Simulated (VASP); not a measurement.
# CuSi32Ni32 (a cell with a defect) in VASP: notebook, part 2 of 2

VASP 6.6.1. The steps go on from the part before.

## Step 3: Single point, PBE

File INCAR:

```
PREC     = Accurate       # precision mode
ENCUT    = 520            # plane-wave cutoff, eV
EDIFF    = 1E-6           # SCF threshold, eV
ISMEAR   = 1              # smearing method
SIGMA    = 0.1            # smearing width, eV
LREAL    = Auto         
LASPH    = T              # aspherical terms in the spheres
NELM     = 80             # most SCF steps
ALGO     = Normal         # electronic algorithm
ISIF     = 2              # what is computed and relaxed
LWAVE    = F              # write WAVECAR
LCHARG   = F              # write CHGCAR
GGA      = PE             # functional
NBANDS   = 268            # bands
LUSENCCL = F
```

File KPOINTS:

```
regular mesh
0
Gamma
  2 2 2
```

File POSCAR:

```
CuSi32Ni32
1.0
   10.2768180000      0.0000000000      0.0000000000
    5.1384090000      6.7941234500      0.0000000000
    0.0000000000      0.0000000000     11.1970076300
Si Ni Cu
32 32 1
Direct
    0.2214426830      0.3796990177      0.2852160243
    0.4262240933      0.8774746358      0.4229595224
    0.0321400775      0.1216711775      0.2051585634
    0.2763500740      0.6332229656      0.2051586527
    0.1992902376      0.8774789042      0.4447161389
    0.4733683872      0.3792760051      0.4595211658
    0.0228035040      0.6298528473      0.0392488792
    0.2823936787      0.1261621174      0.0414191019
    0.2206383532      0.3840536633      0.7934688708
    0.4722076708      0.8774371034      0.7938463823
    0.0320349601      0.1207433168      0.7082563719
    0.2753301333      0.6341804107      0.7082600336
    0.2264624280      0.8774635969      0.9592342307
    0.4723023972      0.3809339084      0.9527190078
    0.0222133220      0.6299566135      0.5400984977
    0.2664989402      0.1538345612      0.5547399989
    0.7237043704      0.3752918266      0.2851837835
    0.9686757810      0.8774391640      0.2893268547
    0.5209145540      0.1449429065      0.1913967616
    0.7881964760      0.6100935655      0.1912594928
    0.7226748441      0.8774416662      0.4559352971
    0.9751132169      0.3756723025      0.4595176828
    0.5311402027      0.6287613158      0.0414368745
    0.7751343302      0.1251112092      0.0392176209
    0.7272333312      0.3708662374      0.7934917340
    0.9713779131      0.8774550601      0.7909628441
    0.5226913653      0.1291611797      0.7054010554
    0.7744165861      0.6257632837      0.7054224004
    0.7266736467      0.8774658047      0.9477730435
    0.9758194718      0.3739661221      0.9527182934
    0.5428016720      0.6011072701      0.5547597363
    0.7747323256      0.1249437115      0.5401498507
    0.1862232533      0.1373367745      0.3442497431
    0.4461747761      0.6175617842      0.3442026769
    0.0612134599      0.3726413008      0.1515313784
    0.3156596930      0.8773863242      0.1550139160
    0.1903265269      0.6216815210      0.4025731828
    0.4301527063      0.1500983913      0.4099039807
    0.0572766912      0.8774992159      0.0927414747
    0.3011251897      0.3905798915      0.0873311899
    0.1944251341      0.1259980049      0.8426974699
    0.4429581933      0.6289180689      0.8427165821
    0.0505027912      0.3872757125      0.6597121520
    0.3110900593      0.8774749302      0.6492452484
    0.1894988211      0.6338948698      0.9051086982
    0.4390295196      0.1339913834      0.9003176860
    0.0565147741      0.8774194411      0.5937980235
    0.3029885870      0.3895161781      0.5956565558
    0.6867942677      0.1282991112      0.3408075734
    0.9375474955      0.6266001834      0.3407323748
    0.5563926140      0.3823736821      0.1515228940
    0.8031535340      0.8774977440      0.1516974049
    0.7026486867      0.6049918036      0.4099376505
    0.9344860569      0.1332344057      0.4025618405
    0.5607158537      0.8774373978      0.0687714098
    0.8143197224      0.3642159313      0.0872988599
    0.6911232160      0.1280115097      0.8408808238
    0.9416987782      0.6268985295      0.8408935058
    0.5603078823      0.3676304999      0.6597441249
    0.8052570240      0.8774525579      0.6540948477
    0.6955918478      0.6208992273      0.9003463544
    0.9459284108      0.1210372473      0.9051078944
    0.5557330923      0.8774591813      0.5927096077
    0.8150167211      0.3654437571      0.5956843311
    0.5561787560     -0.1222802332      0.2707697539
```

Potentials or basis: VASP PAW PBE potentials, release 64 (Si, Ni, Cu).

Started as:

```console
cat potpaw_PBE.64/Si/POTCAR potpaw_PBE.64/Ni/POTCAR potpaw_PBE.64/Cu/POTCAR > POTCAR
mpirun -np 1 vasp_std > vasp.out
```

Run time: 14 min. Hardware: 1 × NVIDIA H100 80GB with 1 thread of Intel Xeon Platinum 8481C at 2.70GHz (Sapphire Rapids), shared host; peak memory 2.3 GiB.

Results (log left out):

```
Free energy            : -381.8153 eV
Pressure               : 3.5 GPa
Largest force          : 0.023 eV/Å
Band gap on the k mesh : zero (an odd number of electrons rules out a gap without spin polarisation)
```

Forces on the atoms (eV/Å):
```
Si   0.001  0.000 -0.001
Si  -0.021  0.000  0.009
Si  -0.002  0.003  0.004
Si  -0.007 -0.004  0.000
Si   0.015  0.000  0.004
Si   0.000 -0.001  0.002
Si  -0.001  0.000  0.002
Si   0.001  0.006  0.004
Si   0.001  0.004  0.002
Si   0.006  0.000  0.003
Si   0.001 -0.002 -0.004
Si  -0.001 -0.003 -0.004
Si   0.000 -0.001 -0.009
Si   0.003 -0.001 -0.005
Si  -0.002  0.000  0.000
Si   0.001 -0.011 -0.001
Si   0.002 -0.001  0.003
Si   0.003 -0.001  0.001
Si   0.003  0.007 -0.020
Si   0.004  0.005 -0.009
Si   0.011  0.001  0.014
Si  -0.002  0.003  0.001
Si  -0.001 -0.009 -0.001
Si   0.000 -0.001  0.003
Si  -0.001 -0.003  0.003
Si  -0.003  0.000  0.001
Si   0.002 -0.001 -0.009
Si  -0.001  0.001 -0.010
Si   0.011 -0.001 -0.007
Si   0.000  0.001 -0.004
Si   0.002  0.011  0.001
Si  -0.001  0.001  0.001
Ni   0.007  0.011 -0.009
Ni   0.004 -0.010 -0.005
Ni  -0.006 -0.007  0.001
Ni  -0.005  0.005  0.016
Ni   0.004 -0.006 -0.006
Ni   0.012 -0.001  0.002
Ni  -0.013 -0.002 -0.006
Ni  -0.016  0.010 -0.008
Ni   0.013 -0.003  0.001
Ni   0.014  0.002  0.001
Ni  -0.020  0.006  0.011
Ni  -0.017  0.000  0.002
Ni   0.009 -0.001  0.006
Ni   0.015 -0.004  0.012
Ni  -0.018  0.001  0.001
Ni  -0.004  0.007 -0.001
Ni   0.007  0.005 -0.004
Ni   0.009 -0.003 -0.001
Ni  -0.008  0.005  0.002
Ni  -0.010 -0.002  0.006
Ni   0.015  0.001 -0.005
Ni   0.009  0.006 -0.004
Ni  -0.021  0.002 -0.003
Ni  -0.017 -0.006 -0.007
Ni   0.012  0.003 -0.003
Ni   0.011 -0.003 -0.003
Ni  -0.018 -0.005  0.009
Ni  -0.015  0.000  0.004
Ni   0.016  0.004  0.009
Ni   0.010 -0.002  0.005
Ni   0.000  0.000  0.013
Ni  -0.006 -0.006 -0.002
Cu   0.000 -0.015 -0.008
```

Stress tensor (GPa, compression positive):
```
 3.54  0.01 -0.80
 0.01  3.58  0.00
-0.80  0.00  3.25
```

Levels at points of the mesh, in eV from the Fermi level:
```tsv
k point	band 228	band 229	band 230	band 231	band 232	band 233
(0.00, 0.00, 0.00)	-0.30	-0.30	-0.12	-0.04	0.29	0.31
(0.50, 0.00, 0.00)	-0.04	-0.01	0.05	0.06	0.42	0.46
(0.50, 0.50, 0.00)	-0.04	-0.01	0.05	0.06	0.42	0.46
(0.00, 0.50, 0.00)	0.40	0.40	0.47	0.52	0.54	0.56
(0.00, 0.00, 0.50)	-0.33	-0.28	-0.22	-0.15	-0.11	-0.04
(0.50, 0.00, 0.50)	-0.31	-0.22	-0.06	-0.01	0.07	0.10
(0.50, 0.50, 0.50)	-0.31	-0.22	-0.06	-0.01	0.07	0.11
(0.00, 0.50, 0.50)	-0.14	-0.10	0.89	0.99	1.00	1.07
```

Caveat: the k points lie up to 0.38 Å⁻¹ apart, too coarse for converged energies and pressures of a metal; an odd number of electrons without spin polarisation forces a metal; a magnetic or distorted state may lie lower. Spin polarisation is off, so any magnetic state and its effect on volume and gap are missing.

## Step 4: Single point, PBE

File INCAR:

```
SYSTEM = CuSi32Ni32
PREC     = Accurate       ! precision mode
ENCUT    = 520            ! plane-wave cutoff, eV
EDIFF    = 1E-6           ! SCF threshold, eV
ISMEAR   = 1              ! smearing method
SIGMA    = 0.1            ! smearing width, eV
LREAL    = Auto         
LASPH    = .True.         ! aspherical terms in the spheres
NELM     = 80             ! most SCF steps
ALGO     = Normal         ! electronic algorithm
ISIF     = 2              ! what is computed and relaxed
LWAVE    = .False.        ! write WAVECAR
LCHARG   = .False.        ! write CHGCAR
GGA      = PE             ! functional
NBANDS   = 268            ! bands
LUSENCCL = .False.
```

File KPOINTS:

```
regular mesh
0
Gamma
  2 2 2
  0 0 0
```

File POSCAR:

```
CuSi32Ni32
1.0
   10.2768180000      0.0000000000      0.0000000000
    5.1384090000      6.7941234500      0.0000000000
    0.0000000000      0.0000000000     11.1970076300
Si Ni Cu
32 32 1
Direct
    0.2208748947      0.3802316839      0.2870420479
    0.4307927341      0.8767076495      0.3715007739
    0.0303625825      0.1215425369      0.2055352712
    0.2751774448      0.6318133651      0.2055233930
    0.2099862761      0.8766383248      0.4539136855
    0.4735228237      0.3741175766      0.4614799034
    0.0235828210      0.6273795334      0.0384950171
    0.2840871747      0.1220048482      0.0422830827
    0.2211135108      0.3814119686      0.7937008077
    0.4727298795      0.8766221344      0.7931774536
    0.0298195446      0.1226975056      0.7084344552
    0.2758108158      0.6306797384      0.7084286501
    0.2264220562      0.8766845413      0.9602817427
    0.4727135859      0.3801407229      0.9525775415
    0.0249864679      0.6270461571      0.5417036587
    0.2699196537      0.1378173368      0.5500349025
    0.7244623790      0.3730341403      0.2871024211
    0.9707267598      0.8766500997      0.2896911485
    0.5183817342      0.1517645370      0.1871515202
    0.7930442991      0.6015233650      0.1876889853
    0.7276047916      0.8767019092      0.4664161330
    0.9709429258      0.3792590787      0.4614660605
    0.5294540059      0.6313476686      0.0421743037
    0.7742664156      0.1259963859      0.0384886761
    0.7258539481      0.3718919767      0.7936891975
    0.9727280217      0.8766710001      0.7920558146
    0.5234992211      0.1272883848      0.7051634027
    0.7741551378      0.6260285129      0.7052030561
    0.7242731518      0.8766121257      0.9489789907
    0.9762322174      0.3731904518      0.9526697983
    0.5310724548      0.6155125132      0.5499454143
    0.7754128133      0.1262574939      0.5417238427
    0.1782313457      0.1434589770      0.3452786787
    0.4449477349      0.6099613924      0.3452817152
    0.0632889149      0.3699011386      0.1513453465
    0.3160618895      0.8765735630      0.1609464832
    0.1894964907      0.6249368342      0.4036535608
    0.4264667324      0.1480333714      0.4117699257
    0.0573707421      0.8767566624      0.0927178970
    0.2997023695      0.3912236832      0.0869217055
    0.1946854518      0.1243692444      0.8437911549
    0.4423280536      0.6290250731      0.8437693634
    0.0536147847      0.3818130505      0.6589553427
    0.3079148691      0.8766481863      0.6543127630
    0.1901628449      0.6319084473      0.9052448060
    0.4401770823      0.1312694723      0.9018931070
    0.0561263316      0.8766826278      0.5947149649
    0.3032053118      0.3844598967      0.5961827678
    0.6871794499      0.1267296667      0.3415298200
    0.9372482343      0.6266808414      0.3415086536
    0.5565274811      0.3836873173      0.1512999773
    0.8085654563      0.8766197794      0.1482718468
    0.6977921948      0.6055998291      0.4115554041
    0.9378306702      0.1283126523      0.4036678503
    0.5617595919      0.8765835716      0.0786408324
    0.8142598577      0.3621073444      0.0869231345
    0.6910911723      0.1268100302      0.8407206917
    0.9413321480      0.6264323914      0.8407314089
    0.5587740808      0.3715215095      0.6589414104
    0.8066416813      0.8766673205      0.6569975875
    0.6948847162      0.6219283519      0.9018709582
    0.9453955727      0.1214607015      0.9052231931
    0.5530900641      0.8766106539      0.5913381699
    0.8109428736      0.3689339793      0.5961217694
    0.6220959026     -0.1229171071      0.2849469345
```

Started as:

```console
cat potpaw_PBE.64/Si/POTCAR potpaw_PBE.64/Ni/POTCAR potpaw_PBE.64/Cu/POTCAR > POTCAR
mpirun -np 1 vasp_std > vasp.out
```

It took 11 min on 1 × NVIDIA H100 80GB with 1 thread of Intel Xeon Platinum 8481C at 2.70GHz (Sapphire Rapids), shared host; peak memory 2.3 GiB.

Results (log left out):

- Free energy: -382.4583 eV
- Pressure: 3.4 GPa
- Largest force: 0.758 eV/Å
- Band gap on the k mesh: zero (an odd number of electrons rules out a gap without spin polarisation)

Forces on the atoms (eV/Å):
```
Si  -0.011  0.014  0.018
Si   0.020  0.002 -0.607
Si  -0.027  0.007  0.006
Si  -0.028 -0.008  0.005
Si   0.125  0.001  0.104
Si  -0.036 -0.031  0.023
Si  -0.010 -0.014 -0.008
Si  -0.013 -0.021  0.005
Si  -0.017 -0.012  0.005
Si  -0.007  0.001 -0.008
Si  -0.021  0.021 -0.005
Si  -0.021 -0.018 -0.003
Si  -0.009  0.002  0.007
Si  -0.002  0.000 -0.006
Si   0.010 -0.014  0.021
Si  -0.062 -0.121 -0.061
Si  -0.014 -0.014  0.022
Si   0.011  0.000  0.003
Si   0.004  0.062 -0.056
Si   0.012 -0.060 -0.060
Si   0.058  0.002  0.142
Si  -0.034  0.030  0.023
Si  -0.015  0.020  0.005
Si  -0.011  0.014 -0.009
Si  -0.019  0.012  0.005
Si   0.001 -0.001  0.009
Si  -0.006 -0.009 -0.013
Si  -0.007  0.008 -0.015
Si  -0.031  0.002  0.008
Si  -0.006 -0.002 -0.008
Si  -0.060  0.121 -0.065
Si   0.009  0.017  0.020
Ni  -0.064  0.071  0.006
Ni  -0.063 -0.074  0.005
Ni  -0.001 -0.025 -0.004
Ni  -0.002  0.003  0.088
Ni   0.013  0.027  0.010
Ni  -0.033 -0.012  0.010
Ni  -0.026 -0.002 -0.010
Ni  -0.038  0.019 -0.017
Ni  -0.001 -0.009  0.012
Ni   0.000  0.007  0.012
Ni  -0.017 -0.035 -0.006
Ni  -0.060  0.000  0.063
Ni  -0.001 -0.009  0.004
Ni   0.006 -0.015  0.023
Ni  -0.033  0.000  0.013
Ni  -0.045 -0.032  0.001
Ni  -0.002 -0.004  0.001
Ni  -0.003  0.004  0.003
Ni  -0.003  0.025 -0.004
Ni   0.031 -0.001 -0.038
Ni  -0.035  0.006  0.018
Ni   0.012 -0.025  0.009
Ni  -0.012  0.000  0.124
Ni  -0.036 -0.017 -0.016
Ni   0.002 -0.002 -0.008
Ni   0.000  0.004 -0.008
Ni  -0.017  0.036 -0.006
Ni  -0.008 -0.001  0.041
Ni   0.005  0.019  0.023
Ni   0.000  0.009  0.006
Ni  -0.054  0.000 -0.028
Ni  -0.041  0.033  0.001
Cu   0.741 -0.007  0.162
```

Stress tensor (GPa, compression positive):
```
 4.08  0.01 -1.14
 0.01  3.35  0.00
-1.14  0.00  2.79
```

Levels at points of the mesh, in eV from the Fermi level:
| k point | band 226 | band 227 | band 228 | band 229 | band 230 | band 231 | band 232 | band 233 |
| --- | --- | --- | --- | --- | --- | --- | --- | --- |
| (0.00, 0.00, 0.00) | -0.36 | -0.33 | -0.33 | -0.29 | -0.13 | -0.06 | 0.31 | 0.31 |
| (0.50, 0.00, 0.00) | -0.13 | -0.07 | -0.03 | -0.01 | 0.03 | 0.09 | 0.40 | 0.49 |
| (0.50, 0.50, 0.00) | -0.13 | -0.07 | -0.03 | -0.01 | 0.03 | 0.09 | 0.40 | 0.49 |
| (0.00, 0.50, 0.00) | 0.19 | 0.35 | 0.43 | 0.46 | 0.49 | 0.51 | 0.54 | 0.60 |
| (0.00, 0.00, 0.50) | -0.45 | -0.44 | -0.33 | -0.27 | -0.18 | -0.12 | -0.10 | -0.09 |
| (0.50, 0.00, 0.50) | -0.37 | -0.35 | -0.31 | -0.30 | -0.05 | 0.02 | 0.04 | 0.12 |
| (0.50, 0.50, 0.50) | -0.37 | -0.35 | -0.31 | -0.29 | -0.05 | 0.02 | 0.04 | 0.12 |
| (0.00, 0.50, 0.50) | -0.19 | -0.17 | -0.11 | -0.08 | 0.87 | 1.06 | 1.06 | 1.08 |

Caveat: the k points lie up to 0.38 Å⁻¹ apart, too coarse for converged energies and pressures of a metal; an odd number of electrons without spin polarisation forces a metal; a magnetic or distorted state may lie lower.

## Step 5: The runs side by side

```tsv
cell	gap on the mesh (eV)	pressure (GPa)	largest force (eV/Å)
as given, atomic positions A	none	3.4	0.02
as given, atomic positions B	none	3.5	0.02
as given, atomic positions C	none	3.4	0.76
```

Alike in all rows: task single point; level PBE; potentials or basis VASP PAW PBE potentials, release 64 (Si, Ni, Cu); no spin polarisation; k mesh 2 × 2 × 2; cutoff (eV) 520; smearing methfessel-paxton 0.1 eV.

Caveats: all runs use coarse meshes; an odd number of electrons without spin polarisation forces a metal; a magnetic or distorted state may lie lower.

Total energies depend on the potentials used, so only differences within one code and one set of settings carry meaning.
